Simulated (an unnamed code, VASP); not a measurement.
**One calculation of Al2InAs3, two programs**

```
CELL_PARAMETERS angstrom
-1.96295 1.96295 8.32807
1.96295 -1.96295 8.32807
1.96295 1.96295 -8.32807
ATOMIC_POSITIONS crystal
Al 0.41667 0.91667 0.50000
Al 0.08333 0.58333 0.50000
In 0.75000 0.25000 0.50000
As 0.83333 0.83333 0.00000
As 0.50000 0.50000 0.00000
As 0.16667 0.16667 0.00000
```

Alike in both runs: task relaxation of cell and atoms; functional PBE; k mesh 6 × 6 × 6; occupations gaussian, width 0.1 eV; no spin polarisation.

|  | VASP | unnamed code |
| --- | --- | --- |
| version | VASP 6.6.1 | unnamed code |
| potentials or method | VASP PAW PBE potentials, release 64 (Al, In_d, As), cutoff 600 eV | scalar-relativistic, plane waves, PAW |
| valence electrons in the cell | 34 | 64 |

The unnamed code gave:

* gap on the k mesh at the Fermi level, each at its own relaxed structure (eV): 0.85
* relaxed volume (Å³/atom): 25.30
* relaxed cell length with the largest relative difference (Å): 9.288

**Question.** Estimate VASP's values.

**Answer.** gap on the k mesh at the Fermi level, each at its own relaxed structure (eV): 0.84; relaxed volume (Å³/atom): 25.38; relaxed cell length with the largest relative difference (Å): 9.299.

VASP's potentials hold 34 valence electrons a cell and the unnamed code's 64, so a difference there can come from the potentials and not from the codes.

Noted on VASP's run: the volume moved by over 15 %.

Time and hardware:

- unnamed code: 35 s of wall time on 1 thread of an Intel Xeon 6975P-C (Granite Rapids), started by `dft run input.yaml --threads 1 --pin off --max-ram 2560MiB --backend cpu --events-out ev --progress --plain --runs-dir out`.

Each time is that of a single run on a host shared with other jobs, which can slow it. The unnamed code's time covers its whole relaxation, of 5 steps. The unnamed code was a development build. These times show the scale of the cost.
